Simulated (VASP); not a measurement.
# Co (P6_3/mmc) in VASP: further runs

The runs below take Co through single point, relaxation of cell and atoms, with PBE.

Everything below comes from runs of VASP 6.6.1. Logs are shortened: lines on timing, memory, paths and dates and some standing lists are left out, and cuts for length are marked.

**1. The cell of the first run**

It takes space group P6_3/mmc (No. 194, hexagonal). Conventional cell: a = 2.519 Å, b = 2.519 Å, c = 3.872 Å, α = 90.00°, β = 90.00°, γ = 120.00°. Within 3.2 Å of Co (site symmetry -6m2) lie 12 Co at 2.42 to 2.52 Å.

**2. Single point, PBE, collinear spin, ferromagnetic start (uniaxial strain along c: -4.0 %, then relaxed in part)**

INCAR

```
SYSTEM = Co
ALGO = Normal
EDIFF = 1E-6
ENCUT = 520
GGA = PE
ISIF = 2
ISMEAR = 0
ISPIN = 2
LASPH = .TRUE.
LCHARG = .FALSE.
LMAXMIX = 4
LORBIT = 11
LREAL = .FALSE.
LWAVE = .FALSE.
MAGMOM = 1.84 1.84
NBANDS = 20
NELM = 150
PREC = Accurate
SIGMA = 0.1
```

KPOINTS

```
k-points
0
G
  24 24 14
  0 0 0
```

POSCAR

```
Co
1.0
    2.5188733558      0.0000000000      0.0000000000
   -1.2594366779      2.1814083151      0.0000000000
    0.0000000000      0.0000000000      3.8723946420
Co
2
Direct
    0.6666666553      0.3333333447      0.2500000000
    0.3333333447      0.6666666553      0.7500000000
```

Potentials or basis: VASP PAW PBE potentials, release 64 (Co).

Run with:

```sh
$ cat potpaw_PBE.64/Co/POTCAR > POTCAR
$ mpirun -np 1 vasp_std > vasp.out
```

OUTCAR:

```text
SYSTEM = Co
   EDIFF = 1E-6
   ENCUT = 520
   GGA = PE
   ISIF = 2
   ISMEAR = 0
   ISPIN = 2
   LASPH = .TRUE.
   LORBIT = 11
   LREAL = .FALSE.
   NELM = 150
   PREC = Accurate

 ion  position               nearest neighbor table
   1  0.667  0.333  0.250-   2 2.42   2 2.42   2 2.42   2 2.42   2 2.42   2 2.42
   2  0.333  0.667  0.750-   1 2.42   1 2.42   1 2.42   1 2.42   1 2.42   1 2.42

  LATTYP: Found a hexagonal cell.
 ALAT       =     2.5188733558
 C/A-ratio  =     1.5373518613

  Lattice vectors:

 A1 = (   2.5188733558,   0.0000000000,   0.0000000000)
 A2 = (  -1.2594366779,   2.1814083151,   0.0000000000)
 A3 = (   0.0000000000,   0.0000000000,   3.8723946420)

Analysis of symmetry for initial positions (statically):
=====================================================================
 Subroutine PRICEL returns:
 Original cell was already a primitive cell.

 Routine SETGRP: Setting up the symmetry group for a
 hexagonal supercell.

 Subroutine GETGRP returns: Found 24 space group operations
 (whereof 12 operations were pure point group operations)
 out of a pool of 24 trial point group operations.

The static configuration has the point symmetry D_3d.
 The point group associated with its full space group is D_6h.

Analysis of symmetry for dynamics (positions and initial velocities):
=====================================================================
 Subroutine PRICEL returns:
 Original cell was already a primitive cell.

 Routine SETGRP: Setting up the symmetry group for a
 hexagonal supercell.

 Subroutine GETGRP returns: Found 24 space group operations
 (whereof 12 operations were pure point group operations)
 out of a pool of 24 trial point group operations.

The dynamic configuration has the point symmetry D_3d.
 The point group associated with its full space group is D_6h.

Analysis of structural, dynamic, and magnetic symmetry:
=====================================================================
 Subroutine PRICEL returns:
 Original cell was already a primitive cell.

 Routine SETGRP: Setting up the symmetry group for a
 hexagonal supercell.

 Subroutine GETGRP returns: Found 24 space group operations
 (whereof 12 operations were pure point group operations)
 out of a pool of 24 trial point group operations.

The overall configuration has the point symmetry D_3d.
 The point group associated with its full space group is D_6h.

 Subroutine INISYM returns: Found 24 space group operations
 (whereof 12 operations are pure point group operations),
 and found     1 'primitive' translations
[... 117 lines left out ...]
  Fermi-wavevector in a.u.,A,eV,Ry     =   1.548310  2.925882 32.616772  2.397265
  Thomas-Fermi vector in A             =   2.653279
   LORBIT       =     11    0 simple, 1 ext, 2 COOP (PROOUT), +10 PAW based schemes
   GGA     = PE    functional components
   LHFCALC =     F    Hartree Fock is set to
   AEXX    =    0.0000 exact exchange contribution
   IVDW    =     0    specifies the selected vdW correction
   LEPSILON=     F    determine dielectric tensor
   LRPA    =     F    only Hartree local field effects (RPA)
 spin polarized calculation
 Gauss-broadening in eV      SIGMA  =   0.10
  energy-cutoff  :      520.00
  volume of cell :       21.28
 maximum number of plane-waves:       588
 NGX is ok and might be reduce to    20

 number of electron      18.0000002 magnetization       3.1625732

 Free energy of the ion-electron system (eV)
  ---------------------------------------------------
  ext. energy  EPLUGINS =         0.00000000
  ---------------------------------------------------
  free energy    TOTEN  =       -14.03787006 eV

  energy without entropy =      -14.02969792  energy(sigma->0) =      -14.03378399

 E-fermi :  10.5054     XC(G=0): -13.5166

 val. band max:       10.5052098019   @ k =   0.3333   0.0833   0.3571
 cond. band min:      10.5061282021   @ k =   0.2917   0.1250   0.2857
 fundamental gap:      0.0009184002
 Fermi energy:        10.5053648854

 spin component 1

 k-point     1 :       0.0000    0.0000    0.0000
  band No.  band energies     occupation
      1       1.5199      1.00000
      2       5.3487      1.00000
      3       7.8941      1.00000
      4       7.8941      1.00000
      5       8.1532      1.00000
      6       8.2775      1.00000
[... 541 lines left out ...]
     19      32.7982      0.00000
     20      35.2014      0.00000

 [... further k-points ...]

 spin component 2

 k-point     1 :       0.0000    0.0000    0.0000
  band No.  band energies     occupation
      1       1.5111      1.00000
      2       6.3314      1.00000
      3       9.5142      1.00000
      4       9.5142      1.00000
      5       9.8272      1.00000
      6       9.9621      1.00000
[... 541 lines left out ...]
     19      33.2461      0.00000
     20      35.4889      0.00000

 [... further k-points ...]

------------------------ aborting loop because EDIFF is reached ----------------------------------------

  FORCE on cell =-STRESS in cart. coord.  units (eV):
  Direction    XX          YY          ZZ          XY          YZ          ZX
  --------------------------------------------------------------------------------------
  -------------------------------------------------------------------------------------
  Total       -0.0847938     -0.0847938      1.8942663      0.0000000      0.0000000      0.0000000
  in kB       -6.3848655     -6.3848655    142.6358520      0.0000000      0.0000000      0.0000000
  external PRESSURE =      43.2887070 kB  Pullay stress =       0.0000000 kB

 VOLUME and BASIS-vectors are now :
 -----------------------------------------------------------------------------
  energy-cutoff  :      520.00
  volume of cell :       21.28
      direct lattice vectors                 reciprocal lattice vectors
     2.518873356  0.000000000  0.000000000     0.397002889  0.229209725  0.000000000
    -1.259436678  2.181408315  0.000000000     0.000000000  0.458419450  0.000000000
     0.000000000  0.000000000  3.872394642     0.000000000  0.000000000  0.258238143

 POSITION                                       TOTAL-FORCE (eV/Angst)
 -----------------------------------------------------------------------------------
      1.25944      0.72714      0.96810         0.000000     -0.000000      0.000000
      0.00000      1.45427      2.90430        -0.000000      0.000000      0.000000
 -----------------------------------------------------------------------------------
    total drift:                                0.000000      0.000001     -0.000001

  FREE ENERGIE OF THE ION-ELECTRON SYSTEM (eV)
  ---------------------------------------------------
  free  energy   TOTEN  =       -14.0378700608 eV

  energy  without entropy=      -14.0296979177  energy(sigma->0) =      -14.03378399

 total charge

# of ion       s       p       d       tot
------------------------------------------
    1        0.497   0.538   7.282   8.318
    2        0.497   0.538   7.282   8.318
--------------------------------------------------
tot          0.995   1.077  14.563  16.635

 magnetization (x)

# of ion       s       p       d       tot
------------------------------------------
    1       -0.016  -0.056   1.670   1.598
    2       -0.016  -0.056   1.670   1.598
--------------------------------------------------
tot         -0.032  -0.112   3.340   3.196
```

OSZICAR:

```text
N       E                     dE             d eps       ncg     rms          rms(c)
DAV:   1     0.854514164964E+02    0.85451E+02   -0.79065E+03 41188   0.120E+03
DAV:   2    -0.114994836498E+02   -0.96951E+02   -0.87226E+02 39736   0.218E+02
DAV:   3    -0.160343588772E+02   -0.45349E+01   -0.43400E+01 44148   0.567E+01
DAV:   4    -0.161033452905E+02   -0.68986E-01   -0.68932E-01 47796   0.616E+00
DAV:   5    -0.161052929996E+02   -0.19477E-02   -0.19476E-02 45112   0.982E-01    0.151E+01
DAV:   6    -0.144416210972E+02    0.16637E+01   -0.71350E+00 44572   0.553E+01    0.682E+00
DAV:   7    -0.140731693599E+02    0.36845E+00   -0.11157E+00 46320   0.198E+01    0.384E+00
DAV:   8    -0.140528226971E+02    0.20347E-01   -0.16261E-02 50796   0.126E+00    0.186E+00
DAV:   9    -0.140378959254E+02    0.14927E-01   -0.30373E-03 63964   0.965E-01    0.509E-01
DAV:  10    -0.140379028113E+02   -0.68859E-05   -0.60579E-04 51888   0.313E-01    0.164E-01
DAV:  11    -0.140378719675E+02    0.30844E-04   -0.85918E-05 58124   0.139E-01    0.265E-02
DAV:  12    -0.140378705120E+02    0.14555E-05   -0.84943E-06 41872   0.260E-02    0.153E-02
DAV:  13    -0.140378700608E+02    0.45124E-06   -0.14952E-06 33192   0.156E-02
   1 F= -.14037870E+02 E0= -.14033784E+02  d E =-.817214E-02  mag=     3.1630
```

stdout:

```text
POSCAR found type information on POSCAR Co
 POSCAR found :  1 types and       2 ions
 scaLAPACK will be used
 LDA part: xc-table for (Slater+PW92), standard interpolation
 POSCAR, INCAR and KPOINTS ok, starting setup
 FFT: planning ... GRIDC
 FFT: planning ... GRID_SOFT
 FFT: planning ... GRID
 WAVECAR not read
 entering main loop
```

It took 3.3 min on 1 thread of Intel Xeon 6975P-C (Granite Rapids), shared host; peak memory 0.37 GiB.

What came out:

```yaml
Free_energy: -14.0379 eV
Pressure: 4.3 GPa
Net_moment: 3.16 μB per cell
Site_moments: Co +1.60 μB
Valence_electrons_inside_the_program's_atomic_spheres: Co 8.32
```

Stress tensor (GPa, compression positive):
```
-0.64  0.00  0.00
 0.00 -0.64  0.00
 0.00  0.00 14.26
```

Levels at points of the mesh, in eV from the Fermi level:
Spin up:
| k point | band 9 | band 10 | band 11 | band 12 | band 13 | band 14 |
| --- | --- | --- | --- | --- | --- | --- |
| (0.00, 0.00, 0.00) | -2.06 | -0.72 | -0.72 | 0.55 | 7.33 | 21.51 |
| (0.50, 0.00, 0.00) | -0.57 | -0.41 | 1.27 | 3.25 | 10.25 | 10.92 |
| (0.00, 0.00, 0.50) | -1.04 | -1.04 | -1.04 | -1.04 | 16.63 | 16.63 |
| (0.50, 0.00, 0.50) | -0.65 | -0.65 | 1.62 | 1.62 | 7.37 | 7.37 |
Spin down:
| k point | band 3 | band 4 | band 5 | band 6 | band 7 | band 8 | band 9 | band 10 | band 11 | band 12 |
| --- | --- | --- | --- | --- | --- | --- | --- | --- | --- | --- |
| (0.00, 0.00, 0.00) | -0.99 | -0.99 | -0.68 | -0.54 | -0.54 | -0.38 | -0.38 | 0.49 | 1.09 | 1.09 |
| (0.50, 0.00, 0.00) | -3.27 | -2.06 | -1.36 | -0.89 | -0.41 | 1.09 | 1.31 | 1.45 | 2.56 | 4.29 |
| (0.00, 0.00, 0.50) | -1.34 | -1.34 | -1.14 | -1.14 | -1.14 | -1.14 | 0.76 | 0.76 | 0.76 | 0.76 |
| (0.50, 0.00, 0.50) | -2.30 | -2.30 | -0.17 | -0.17 | 0.25 | 0.25 | 1.23 | 1.23 | 2.27 | 2.27 |

Caveat: the cell differs from its parent crystal (uniaxial strain along c: -4.0 %, then relaxed in part); the stress differs along the axes, from -1 to 14 GPa.

**3. Single point, PBE, collinear spin, ferromagnetic start (uniaxial strain along c: -2.0 %)**

INCAR

```
SYSTEM = Co
PREC = Accurate
ENCUT = 520
EDIFF = 1E-6
ISMEAR = 0
SIGMA = 0.1
LREAL = .FALSE.
LASPH = .TRUE.
NELM = 150
ALGO = Normal
ISIF = 2
LWAVE = .FALSE.
LCHARG = .FALSE.
ISPIN = 2
MAGMOM = 1.84 1.84
LORBIT = 11
LMAXMIX = 4
GGA = PE
NBANDS = 20
```

KPOINTS

```
Automatic mesh
0
G
  24 24 14
  0 0 0
```

POSCAR

```
Co
1.0
    2.5046056587      0.0000000000      0.0000000000
   -1.2523028294      2.1690521269      0.0000000000
    0.0000000000      0.0000000000      3.9530695304
Co
2
Direct
    0.6666666667      0.3333333333      0.2500000000
    0.3333333333      0.6666666667      0.7500000000
```

Potentials or basis: VASP PAW PBE potentials, release 64 (Co).

Run with:

```sh
$ cat potpaw_PBE.64/Co/POTCAR > POTCAR
$ mpirun -np 1 vasp_std > vasp.out
```

It took 3.4 min on 1 thread of Intel Xeon 6975P-C (Granite Rapids), shared host; peak memory 0.38 GiB.

Results (log left out):

| Property | Result |
| --- | --- |
| Free energy | -14.0673 eV |
| Pressure | 1.9 GPa |
| Net moment | 3.20 μB per cell |
| Site moments | Co +1.62 μB |
| Valence electrons inside the program's atomic spheres | Co 8.29 |

Stress tensor (GPa, compression positive):
```
-0.48  0.00  0.00
 0.00 -0.48  0.00
 0.00  0.00  6.54
```

Levels at points of the mesh, in eV from the Fermi level:
Spin up:
```
           k point  band 7  band 8  band 9  band 10  band 11  band 12  band 13  band 14  band 15  band 16
(0.00, 0.00, 0.00)   -2.25   -1.99   -1.99    -0.78    -0.78     0.23     6.83    21.77    24.22    24.22
(0.50, 0.00, 0.00)   -2.10   -0.73   -0.56    -0.51     1.30     3.30     9.96    10.63    13.02    14.28
(0.00, 0.00, 0.50)   -2.69   -2.69   -1.09    -1.09    -1.09    -1.09    15.81    15.81    22.53    22.53
(0.50, 0.00, 0.50)   -1.04   -1.04   -0.62    -0.62     1.62     1.62     7.32     7.32    18.24    18.24
```
Spin down:
| k point | band 3 | band 4 | band 5 | band 6 | band 7 | band 8 | band 9 | band 10 | band 11 | band 12 |
| --- | --- | --- | --- | --- | --- | --- | --- | --- | --- | --- |
| (0.00, 0.00, 0.00) | -0.96 | -0.96 | -0.83 | -0.56 | -0.56 | -0.26 | -0.26 | 0.16 | 1.08 | 1.08 |
| (0.50, 0.00, 0.00) | -3.25 | -1.94 | -1.22 | -0.95 | -0.51 | 1.15 | 1.34 | 1.39 | 2.56 | 4.31 |
| (0.00, 0.00, 0.50) | -1.43 | -1.43 | -1.06 | -1.06 | -1.06 | -1.06 | 0.74 | 0.74 | 0.74 | 0.74 |
| (0.50, 0.00, 0.50) | -2.33 | -2.33 | -0.10 | -0.10 | 0.26 | 0.26 | 1.27 | 1.27 | 2.25 | 2.25 |

Caveat: the cell differs from its parent crystal (uniaxial strain along c: -2.0 %); the stress differs along the axes, from -0 to 7 GPa.

**4. Relaxation of cell and atoms, PBE, collinear spin, ferromagnetic start, target pressure 10 GPa, at which the enthalpy is minimised**

This run uses another cell than the first one, of 10.40 Å³/atom.

INCAR

```
ALGO     = Normal         # electronic algorithm
EDIFF    = 1E-7           # SCF threshold, eV
EDIFFG   = -0.008         # ionic threshold
ENCUT    = 600            # plane-wave cutoff, eV
GGA      = PE             # functional
IBRION   = 2              # ionic algorithm
ISIF     = 3              # what is computed and relaxed
ISMEAR   = 0              # smearing method
ISPIN    = 2              # spin polarisation
LASPH    = T              # aspherical terms in the spheres
LCHARG   = F              # write CHGCAR
LMAXMIX  = 4              # l up to which the mixer works
LORBIT   = 11             # projections on sites
LREAL    = F              # projectors in reciprocal space
LWAVE    = F              # write WAVECAR
MAGMOM   = 1.83 1.83      # initial moments
NELM     = 150            # most SCF steps
NSW      = 70             # ionic steps
PREC     = Accurate       # precision mode
PSTRESS  = 100.0        
SIGMA    = 0.1            # smearing width, eV
```

KPOINTS

```
k-points
0
Gamma
  18 18 10
```

POSCAR

```
Co
1.0
    2.4579122748      0.0000000000      0.0000000000
   -1.2289561374      2.1286144702      0.0000000000
    0.0000000000      0.0000000000      3.9764570277
Co
2
Direct
    0.6666666667      0.3333333333      0.2500000000
    0.3333333333      0.6666666667      0.7500000000
```

Run with:

```sh
$ cat potpaw_PBE.64/Co/POTCAR > POTCAR
$ mpirun -np 1 vasp_std > vasp.out
```

Run time: 2.6 min. Hardware: 1 thread of AMD EPYC 9R45 (Zen 5), shared host; peak memory 0.22 GiB.

It converged, with:

- Free energy: -14.0485 eV
- Relaxed volume: 10.36 Å³/atom
- Relaxed cell: a = 2.455 Å, b = 2.455 Å, c = 3.970 Å, α = 90.00°, β = 90.00°, γ = 120.00°
- Space group after relaxing (to 0.1 Å): P6_3/mmc (No. 194)
- Energy change on relaxing (the run minimises the enthalpy): +2.2 meV/atom
- Ionic steps: 3
- Pressure after relaxing: 10.0 GPa
- Net moment: 3.14 μB per cell
- Site moments: Co +1.58 μB
- Valence electrons inside the program's atomic spheres: Co 8.37

Stress tensor (GPa, compression positive):
```
10.11  0.00  0.00
 0.00 10.11  0.00
 0.00  0.00  9.90
```

Step by step:
```
step  energy change (eV)  largest force (eV/Å)  pressure (GPa)  volume (Å³)
   1              0.0000                0.0000            9.11        20.80
   2              0.0111                0.0000           11.30        20.63
   3              0.0045                0.0000           10.04        20.73
```

Final structure:
```yaml
crystal:
  lattice:
    - [2.45531, 0.00000, 0.00000]
    - [-1.22766, 2.12636, 0.00000]
    - [0.00000, 0.00000, 3.97046]
  atoms:
    - { symbol: Co, position: [0.66667, 0.33333, 0.25000] }
    - { symbol: Co, position: [0.33333, 0.66667, 0.75000] }
```

Levels at points of the mesh, in eV from the Fermi level:
Spin up:
| k point | band 8 | band 9 | band 10 | band 11 | band 12 | band 13 | band 14 | band 15 |
| --- | --- | --- | --- | --- | --- | --- | --- | --- |
| (0.00, 0.00, 0.00) | -1.93 | -1.93 | -0.75 | -0.75 | -0.08 | 6.79 | 22.38 | 25.41 |
| (0.50, 0.00, 0.00) | -0.61 | -0.51 | -0.45 | 1.45 | 3.57 | 10.07 | 10.78 | 13.18 |
| (0.00, 0.00, 0.50) | -2.71 | -1.08 | -1.08 | -1.08 | -1.08 | 15.57 | 15.57 | 23.14 |
| (0.50, 0.00, 0.50) | -1.01 | -0.51 | -0.51 | 1.69 | 1.69 | 7.70 | 7.70 | 18.97 |
Spin down:
```csv
k point,band 3,band 4,band 5,band 6,band 7,band 8,band 9,band 10,band 11,band 12
"(0.00, 0.00, 0.00)",-1.07,-1.04,-1.04,-0.65,-0.65,-0.20,-0.20,-0.14,1.10,1.10
"(0.50, 0.00, 0.00)",-3.47,-1.93,-1.21,-1.11,-0.67,1.24,1.38,1.41,2.67,4.53
"(0.00, 0.00, 0.50)",-1.65,-1.65,-1.11,-1.11,-1.11,-1.11,0.74,0.74,0.74,0.74
"(0.50, 0.00, 0.50)",-2.54,-2.54,-0.08,-0.08,0.26,0.26,1.34,1.34,2.32,2.32
```

Caveat: the cell is relaxed towards a set pressure, so the run minimises the enthalpy, not the energy.

**5. Summary**

| task | cell | k mesh | cutoff (eV) | gap on the mesh (eV) | pressure (GPa) | moment (μB) |
| --- | --- | --- | --- | --- | --- | --- |
| single point | a = 2.519, b = 2.519, c = 3.872 Å, angles 90.0, 90.0, 120.0°, 2 atoms | 24 × 24 × 14 | 520 | none | 4.3 | 3.16 |
| single point | a = 2.505, b = 2.505, c = 3.953 Å, angles 90.0, 90.0, 120.0°, 2 atoms | 24 × 24 × 14 | 520 | none | 1.9 | 3.20 |
| relaxation of cell and atoms | relaxed to 10 GPa from a = 2.458, b = 2.458, c = 3.976 Å, angles 90.0, 90.0, 120.0°, 2 atoms | 18 × 18 × 10 | 600 | none | 10.0 | 3.14 |

Alike in all rows: level PBE; potentials or basis VASP PAW PBE potentials, release 64 (Co); spin collinear, ferromagnetic start; smearing gaussian 0.1 eV.

Caveats: the stress differs along the axes, from -1 to 14 GPa (at least some runs); the stress differs along the axes, from -0 to 7 GPa (at least some runs); the cell is relaxed towards a set pressure, so the run minimises the enthalpy, not the energy (at least some runs).

Total energies depend on the potentials used, so only differences within one code and one set of settings carry meaning.
